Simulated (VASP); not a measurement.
# Pd (P6_3/mmc) in VASP: relaxation of cell and atoms with LDA

Aim: the relaxation of cell and atoms of Pd with LDA.

Program: VASP 6.6.1. These are calculated values, not measurements. Logs are shortened: lines on timing, memory, paths and dates and some standing lists are left out, and cuts for length are marked.

### Step 1. The cell of the first run

Symmetry: P6_3/mmc, No. 194, hexagonal system. The conventional cell has a = 2.724 Å, b = 2.724 Å, c = 4.413 Å, α = 90.00°, β = 90.00°, γ = 120.00°. Within 3.6 Å of Pd (site symmetry -6m2) lie 12 Pd at 2.71 to 2.72 Å.

This isn't the form of Pd at room conditions, which is fcc.

### Step 2. Relaxation of cell and atoms, LDA

Input file INCAR:

```
ALGO     = Normal         # electronic algorithm
EDIFF    = 1E-6           # SCF threshold, eV
EDIFFG   = -0.005         # ionic threshold
ENCUT    = 600            # plane-wave cutoff, eV
IBRION   = 2              # ionic algorithm
ISIF     = 3              # what is computed and relaxed
ISMEAR   = -1             # smearing method
LASPH    = True           # aspherical terms in the spheres
LCHARG   = False          # write CHGCAR
LREAL    = False          # projectors in reciprocal space
LWAVE    = False          # write WAVECAR
NELM     = 60             # most SCF steps
NSW      = 60             # ionic steps
PREC     = Accurate       # precision mode
SIGMA    = 0.1            # smearing width, eV
```

Input file KPOINTS:

```
k-points
0
Gamma
  18 18 10
```

Input file POSCAR:

```
Pd
1.0
    2.7241461403      0.0000000000      0.0000000000
   -1.3620730701      2.3591797611      0.0000000000
    0.0000000000      0.0000000000      4.4131167473
Pd
2
Direct
    0.3333333333      0.6666666667      0.2500000000
    0.6666666667      0.3333333333      0.7500000000
```

Potentials or basis: VASP PAW LDA potentials, release 64 (Pd).

Run with:

```sh
$ cat potpaw_LDA.64/Pd/POTCAR > POTCAR
$ mpirun -np 1 vasp_std > vasp.out
```

OUTCAR:

```text
EDIFF = 1E-6
   EDIFFG = -0.005
   ENCUT = 600
   IBRION = 2
   ISIF = 3
   ISMEAR = -1
   LASPH = True
   LREAL = False
   NELM = 60
   NSW = 60
   PREC = Accurate

 ion  position               nearest neighbor table
   1  0.333  0.667  0.250-   2 2.71   2 2.71   2 2.71   2 2.71   2 2.71   2 2.71
   2  0.667  0.333  0.750-   1 2.71   1 2.71   1 2.71   1 2.71   1 2.71   1 2.71

  LATTYP: Found a hexagonal cell.
 ALAT       =     2.7241461403
 C/A-ratio  =     1.6200000000

  Lattice vectors:

 A1 = (   2.7241461403,   0.0000000000,   0.0000000000)
 A2 = (  -1.3620730701,   2.3591797611,   0.0000000000)
 A3 = (   0.0000000000,   0.0000000000,   4.4131167473)

Analysis of symmetry for initial positions (statically):
=====================================================================
 Subroutine PRICEL returns:
 Original cell was already a primitive cell.

 Routine SETGRP: Setting up the symmetry group for a
 hexagonal supercell.

 Subroutine GETGRP returns: Found 24 space group operations
 (whereof 12 operations were pure point group operations)
 out of a pool of 24 trial point group operations.

The static configuration has the point symmetry D_3d.
 The point group associated with its full space group is D_6h.

Analysis of symmetry for dynamics (positions and initial velocities):
=====================================================================
 Subroutine PRICEL returns:
 Original cell was already a primitive cell.

 Routine SETGRP: Setting up the symmetry group for a
 hexagonal supercell.

 Subroutine GETGRP returns: Found 24 space group operations
 (whereof 12 operations were pure point group operations)
 out of a pool of 24 trial point group operations.

The dynamic configuration has the point symmetry D_3d.
 The point group associated with its full space group is D_6h.

 Subroutine INISYM returns: Found 24 space group operations
 (whereof 12 operations are pure point group operations),
 and found     1 'primitive' translations

----------------------------------------------------------------------------------------

                                     Primitive cell

  volume of cell :      28.3620

  direct lattice vectors                    reciprocal lattice vectors
     2.724146140  0.000000000  0.000000000     0.367087501  0.211938068  0.000000000
    -1.362073070  2.359179761  0.000000000     0.000000000  0.423876135  0.000000000
     0.000000000  0.000000000  4.413116747     0.000000000  0.000000000  0.226597223

  length of vectors
[... 104 lines left out ...]
  Fermi-wavevector in a.u.,A,eV,Ry     =   1.457155  2.753624 28.889277  2.123302
  Thomas-Fermi vector in A             =   2.573990
   LORBIT       =      0    0 simple, 1 ext, 2 COOP (PROOUT), +10 PAW based schemes
   GGA     = CA    functional components
   LHFCALC =     F    Hartree Fock is set to
   AEXX    =    0.0000 exact exchange contribution
   IVDW    =     0    specifies the selected vdW correction
   LEPSILON=     F    determine dielectric tensor
   LRPA    =     F    only Hartree local field effects (RPA)
 conjugate gradient relaxation of ions
 non-spin polarized calculation
  energy-cutoff  :      600.00
  volume of cell :       28.36
 maximum number of plane-waves:       972
 NGX is ok and might be reduce to    24

--------------------------------------- Ionic step        1  -------------------------------------------

 number of electron      20.0000002 magnetization

 Free energy of the ion-electron system (eV)
  ---------------------------------------------------
  ext. energy  EPLUGINS =         0.00000000
  ---------------------------------------------------
  free energy    TOTEN  =       -12.97753362 eV

  energy without entropy =      -12.84033081  energy(sigma->0) =      -12.90893222

------------------------ aborting loop because EDIFF is reached ----------------------------------------

  FORCE on cell =-STRESS in cart. coord.  units (eV):
  Direction    XX          YY          ZZ          XY          YZ          ZX
  --------------------------------------------------------------------------------------
  -------------------------------------------------------------------------------------
  Total       -0.0477178     -0.0477178      0.7587466     -0.0000000     -0.0000000     -0.0000000
  in kB       -2.6955891     -2.6955891     42.8618072     -0.0000000     -0.0000000     -0.0000000
  external PRESSURE =      12.4902097 kB  Pullay stress =       0.0000000 kB
[... 239 lines left out ...]
--------------------------------------- Ionic step        8  -------------------------------------------

 number of electron      19.9999999 magnetization

 Free energy of the ion-electron system (eV)
  ---------------------------------------------------
  ext. energy  EPLUGINS =         0.00000000
  ---------------------------------------------------
  free energy    TOTEN  =       -12.98589181 eV

  energy without entropy =      -12.85359347  energy(sigma->0) =      -12.91974264

 E-fermi :  10.2257     XC(G=0): -13.7257

 val. band max:       10.2242267372   @ k =   0.3889   0.1111   0.1000
 cond. band min:      10.2262554884   @ k =   0.5000   0.0000   0.4000
 fundamental gap:      0.0020287512
 Fermi energy:        10.2256735740

 k-point     1 :       0.0000    0.0000    0.0000
  band No.  band energies     occupation
      1       2.6839      2.00000
      2       4.5485      2.00000
      3       7.0373      2.00000
      4       7.2700      2.00000
      5       7.2700      2.00000
      6       7.6505      2.00000
      7       7.6505      2.00000
      8       8.4106      2.00000
      9       8.4106      2.00000
     10       9.9502      1.88037
     11       9.9502      1.88037
     12      10.8817      0.00283
     13      17.4087      0.00000
     14      27.3442      0.00000
[... 377 lines left out ...]
      1       4.9623      2.00000
      2       5.2805      2.00000
      3       5.3749      2.00000
      4       7.1652      2.00000
      5       7.5226      2.00000
      6       7.7000      2.00000
      7       7.8609      2.00000
      8       9.8783      1.93985
      9      10.1144      1.50543
     10      10.1953      1.15078
     11      12.5933      0.00000
     12      16.1913      0.00000
     13      19.9575      0.00000
     14      20.3463      0.00000

 [... further k-points ...]

------------------------ aborting loop because EDIFF is reached ----------------------------------------

  FORCE on cell =-STRESS in cart. coord.  units (eV):
  Direction    XX          YY          ZZ          XY          YZ          ZX
  --------------------------------------------------------------------------------------
  -------------------------------------------------------------------------------------
  Total       -0.0042175     -0.0042175      0.0017818     -0.0000000      0.0000000      0.0000000
  in kB       -0.2370450     -0.2370450      0.1001451     -0.0000000      0.0000000      0.0000000
  external PRESSURE =      -0.1246483 kB  Pullay stress =       0.0000000 kB
[... 17 lines left out ...]
  FREE ENERGIE OF THE ION-ELECTRON SYSTEM (eV)
  ---------------------------------------------------
  free  energy   TOTEN  =       -12.9858918112 eV

  energy  without entropy=      -12.8535934713  energy(sigma->0) =      -12.91974264

 reached required accuracy - stopping structural energy minimisation
```

CONTCAR:

```text
Pd
   1.00000000000000
     2.7034053382039640   -0.0000000000004384   -0.0000000000000000
    -1.3517026690527423    2.3412176995906688    0.0000000000000000
     0.0000000000000000   -0.0000000000000000    4.5037823262743633
  Pd
     2
Direct
     0.3333333332999970    0.6666666667000030    0.2500000000000000
     0.6666666667000030    0.3333333332999970    0.7500000000000000

  0.00000000E+00  0.00000000E+00  0.00000000E+00
  0.00000000E+00  0.00000000E+00  0.00000000E+00
```

Wall time 5.1 min (1 thread of Intel Xeon (Emerald Rapids), shared host); peak memory 0.22 GiB.

Results:

```
Free energy                           : -12.9859 eV
Relaxed volume                        : 14.25 Å³/atom
Relaxed cell                          : a = 2.703 Å, b = 2.703 Å, c = 4.504 Å, α = 90.00°, β = 90.00°, γ = 120.00°
Space group after relaxing (to 0.1 Å) : P6_3/mmc (No. 194)
Energy gained by relaxing             : 4.2 meV/atom
Ionic steps                           : 8
Pressure after relaxing               : 0.0 GPa
Band gap on the k mesh                : zero (bands 10 and 11 overlap by 0.99 eV)
```

Step by step:
| step | energy change (eV) | largest force (eV/Å) | pressure (GPa) | volume (Å³) |
| --- | --- | --- | --- | --- |
| 1 | 0.0000 | 0.0000 | 1.25 | 28.36 |
| 2 | -0.0052 | 0.0000 | -2.33 | 28.81 |
| 3 | -0.0055 | 0.0000 | -1.65 | 28.72 |
| 4 | -0.0075 | 0.0000 | 0.84 | 28.40 |
| 5 | -0.0084 | 0.0000 | -0.01 | 28.51 |
| 6 | -0.0084 | 0.0000 | -0.09 | 28.51 |
| 7 | -0.0084 | 0.0000 | 0.06 | 28.50 |
| 8 | -0.0084 | 0.0000 | -0.01 | 28.51 |

Final structure:
```cif
data_structure
_symmetry_space_group_name_H-M 'P 1'
_symmetry_Int_Tables_number 1
_cell_length_a 2.7034
_cell_length_b 2.7034
_cell_length_c 4.5038
_cell_angle_alpha 90.000
_cell_angle_beta 90.000
_cell_angle_gamma 120.000
_cell_volume 28.51
loop_
_atom_site_label
_atom_site_type_symbol
_atom_site_fract_x
_atom_site_fract_y
_atom_site_fract_z
_atom_site_occupancy
Pd1 Pd 0.33333 0.66667 0.25000 1
Pd2 Pd 0.66667 0.33333 0.75000 1
```

Levels at points of the mesh, in eV from the Fermi level:
```
           k point  band 8  band 9  band 10  band 11  band 12  band 13
(0.00, 0.00, 0.00)   -1.82   -1.82    -0.28    -0.28     0.66     7.18
(0.50, 0.00, 0.00)    0.01    0.02     0.22     2.62     4.64     9.80
(0.00, 0.00, 0.50)   -3.00   -0.77    -0.77    -0.77    -0.77    14.29
(0.50, 0.00, 0.50)   -0.56    0.13     0.13     2.57     2.57     8.48
```
